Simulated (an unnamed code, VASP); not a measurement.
## Rh in VASP and in the unnamed code

INCAR

```
SYSTEM = Rh
PREC     = Accurate       ! precision mode
ENCUT    = 520            ! plane-wave cutoff, eV
EDIFF    = 1E-6           ! SCF threshold, eV
ISMEAR   = 0              ! smearing method
SIGMA    = 0.15           ! smearing width, eV
LREAL    = .False.        ! projectors in reciprocal space
LASPH    = .True.         ! aspherical terms in the spheres
NELM     = 80             ! most SCF steps
ALGO     = Fast           ! electronic algorithm
ISIF     = 2              ! what is computed and relaxed
LWAVE    = .False.        ! write WAVECAR
LCHARG   = .False.        ! write CHGCAR
GGA      = PS             ! functional
NBANDS   = 38             ! bands
```

File KPOINTS:

```
regular mesh
0
Gamma
  18 18 6
  0 0 0
```

The input POSCAR:

```
Rh
1.0
    2.3812527528      0.0000000000      0.0000000000
   -1.1906263764      2.5719889530      0.0000000000
    0.0000000000      0.0000000000      8.7275109659
Rh
4
Direct
    0.0000000000      0.0000000000      0.0000000000
    0.3333333333      0.6666666667      0.2500000000
    0.0000000000      0.0000000000      0.5000000000
    0.6666666667      0.3333333333      0.7500000000
```

Input for the unnamed code:

```yaml
crystal:
  lattice:
    - [2.3812527528, 0.0, 0.0]
    - [-1.1906263764, 2.571988953, 0.0]
    - [0.0, 0.0, 8.7275109659]
  atoms:
    - { symbol: Rh, position: [0.0, 0.0, 0.0] }
    - { symbol: Rh, position: [0.3333333333, 0.6666666667, 0.25] }
    - { symbol: Rh, position: [0.0, 0.0, 0.5] }
    - { symbol: Rh, position: [0.6666666667, 0.3333333333, 0.75] }
basis:
  ecutwfc: 420
kpoints:
  mp_grid: { grid: [18, 18, 6] }
hamiltonian:
  xc: pbesol
  pseudopotentials: { kind: paw, paw: { folder: soft_1 } }
scf:
  occupations: { method: gaussian, width: 0.15 }
output:
  forces: true
  stress: true
  eigenvalues: true
```

Change from the starting cell: strain +e along x and -e along y -0.1100, strain +e along z and -e/2 along x and y +0.0000.

Alike in both runs: task single point; functional PBEsol; k mesh 18 × 18 × 6; occupations gaussian, width 0.15 eV; no spin polarisation.

|  | VASP | unnamed code |
| --- | --- | --- |
| version | VASP 6.6.1 | unnamed code |
| potentials or method | VASP PAW PBE potentials, release 64 (Rh_pv) | scalar-relativistic, plane waves, PAW |
| plane-wave cutoff (eV) | 520 | 420 |
| valence electrons in the cell | 60 | 68 |

VASP gave:

```
gap on the k mesh at the Fermi level (eV)                     : none
pressure (GPa)                                                : 17.4
traceless stress, the component that is largest in VASP (GPa) : 51.60
rms of the force components (eV/Å)                            : 0.206
```

Problem. Which values does the unnamed code return?

Solution. gap on the k mesh at the Fermi level (eV): none; pressure (GPa): 17.3; traceless stress, the component that is largest in VASP (GPa): 51.54; rms of the force components (eV/Å): 0.206.

VASP's potentials were made for PBE, not for PBEsol, and the unnamed code warns of the same on its side. Atom by atom the forces differ by 0.000 eV/Å (rms over components). A gap of «none» marks a metal or a gap that the smearing closes. VASP's potentials hold 60 valence electrons a cell and the unnamed code's 68, so a difference there can come from the potentials and not from the codes.

How long it took:

|  | VASP | unnamed code |
| --- | --- | --- |
| wall time | not given | 19 s |
| run on | 1 core | 2 threads |
| processor | Intel Xeon 6975P-C (Granite Rapids) | Arm Neoverse V1 |
| launch command | `mpirun -np 1 vasp_std > vasp.out` | `dft run input.yaml --threads 2 --pin off --max-ram 4096MiB --backend cpu --events-out ev --progress --plain --runs-dir out` |

Each time is that of a single run on a shared host, so it is rough. A run may also have computed things that aren't shown. The unnamed code was a development build. These times show the scale of the cost.
